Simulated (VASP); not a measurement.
A run of VASP 6.6.1 is set up as follows.

POSCAR

```
Au
1.0
    0.0000000000      2.0761930700      2.0761930700
    2.0761930700      0.0000000000      2.0761930700
    2.0761930700      2.0761930700      0.0000000000
Au
1
Direct
    0.0000000000      0.0000000000      0.0000000000
```

Contents of INCAR.step1:

```
SYSTEM = Au
ALGO = Normal
EDIFF = 1E-5
EDIFFG = -0.005
ENCUT = 550
GGA = PE
GGA_COMPAT = .False.
IBRION = 2
ISIF = 3
ISMEAR = -1
LASPH = .True.
LCHARG = .False.
LREAL = .False.
LWAVE = .True.
NELM = 120
NELMIN = 4
NSW = 100
PREC = Accurate
SIGMA = 0.0994
```

INCAR.step2

```
SYSTEM = Au
ALGO = Normal
EDIFF = 1E-7
EDIFFG = -0.01
ENCUT = 550
GGA_COMPAT = .False.
IBRION = 2
ISIF = 3
ISMEAR = -1
ISTART = 1
IVDW = 12
LASPH = .True.
LCHARG = .False.
LMIXTAU = .True.
LREAL = .False.
LWAVE = .False.
METAGGA = R2SCAN
NELM = 120
NELMIN = 4
NSW = 60
PREC = Accurate
SIGMA = 0.0994
VDW_A1 = 0.49484001
VDW_A2 = 5.73083694
VDW_S6 = 1.0
VDW_S8 = 0.78981345
```

The input KPOINTS:

```
k-points
0
Gamma
  7 7 7
  0 0 0
```

Potentials or basis: VASP PAW PBE potentials, release 64 (Au).

Command:

```bash
$ cat potpaw_PBE.64/Au/POTCAR > POTCAR
$ cp INCAR.step1 INCAR
$ mpirun -np 1 vasp_std > vasp.out
$ cp INCAR.step2 INCAR
$ mpirun -np 1 vasp_std > vasp.out
```

What does it give for the relaxed volume?

17.23 Å³/atom.

Estimate the band gap on the k mesh.

zero (an odd number of electrons rules out a gap without spin polarisation).

Estimate the relaxed cell.

a = 2.899 Å, b = 2.899 Å, c = 2.899 Å, α = 60.00°, β = 60.00°, γ = 60.00°.

Step by step:
| step | energy change (eV) | largest force (eV/Å) | pressure (GPa) | volume (Å³) |
| --- | --- | --- | --- | --- |
| 1 | 0.0000 | 0.0000 | -5.83 | 17.90 |
| 2 | 0.0190 | 0.0000 | 11.42 | 16.26 |
| 3 | -0.0129 | 0.0000 | -0.08 | 17.23 |

Caveat: the k points lie up to 0.38 Å⁻¹ apart in the final cell, too coarse for converged energies and pressures of a metal; the PAW data sets were made with another functional, which shifts forces and pressure a little; spin-orbit coupling is left out, which moves the levels of the heavy elements.

The r2SCAN+D3(BJ) cell relaxation behind this took 60 s of wall time on one MPI rank of Intel Xeon 8481C. The host was shared with other jobs, which can slow a run.
